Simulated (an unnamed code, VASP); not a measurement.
**Si3Mo: VASP beside the unnamed code**

```
Si Mo
1.0
     3.91036   -2.50515    0.00000
     3.91036    2.50515    0.00000
     0.00000    0.00000    5.89850
Si Mo
6 2
Cartesian
  3.9104 0.5057 5.1473
  3.9104 -0.5057 2.1981
  1.6946 1.0511 4.0234
  1.6946 -1.0511 1.0742
  6.1261 1.0511 4.0234
  6.1261 -1.0511 1.0742
  3.9104 1.9380 3.0342
  3.9104 -1.9380 0.0850
```

Change from the starting cell: the structure that the rattled cell fell into.

Alike in both runs: functional PBE; k mesh 10 × 10 × 6; occupations gaussian, width 0.1 eV; no spin polarisation.

The unnamed code relaxed the structure, and its values are those at the end. VASP's run is a single point on that final structure, the one shown.

|  | VASP | unnamed code |
| --- | --- | --- |
| version | VASP 6.6.1 | unnamed code |
| potentials or method | VASP PAW PBE potentials, release 64 (Si, Mo_sv) | scalar-relativistic, plane waves, PAW |
| plane-wave cutoff (eV) | 520 | 420 |
| valence electrons in the cell | 52 | 52 |

```csv
,VASP,unnamed code,unnamed code less VASP
gap on the k mesh at the Fermi level (eV),none,none,-
pressure (GPa),0.1,0.0,-0.08
```

A gap of «none» marks a metal or a gap that the smearing closes.

Time and hardware:

|  | VASP | unnamed code |
| --- | --- | --- |
| wall time | not given | 6.8 min |
| run on | 1 core | 1 thread |
| processor | Intel Xeon Platinum 8488C (Sapphire Rapids) | Intel Xeon at 2.7 GHz |
| launch command | `mpirun -np 1 vasp_std > vasp.out` | `dft run input.yaml --threads 1 --pin off --max-ram 2560MiB --backend cpu --events-out ev --progress --plain --runs-dir out` |

Each time is that of a single run on a host shared with other jobs, which can slow it. The unnamed code's time covers its whole relaxation, of 8 steps. The unnamed code was a development build. These times show the scale of the cost.
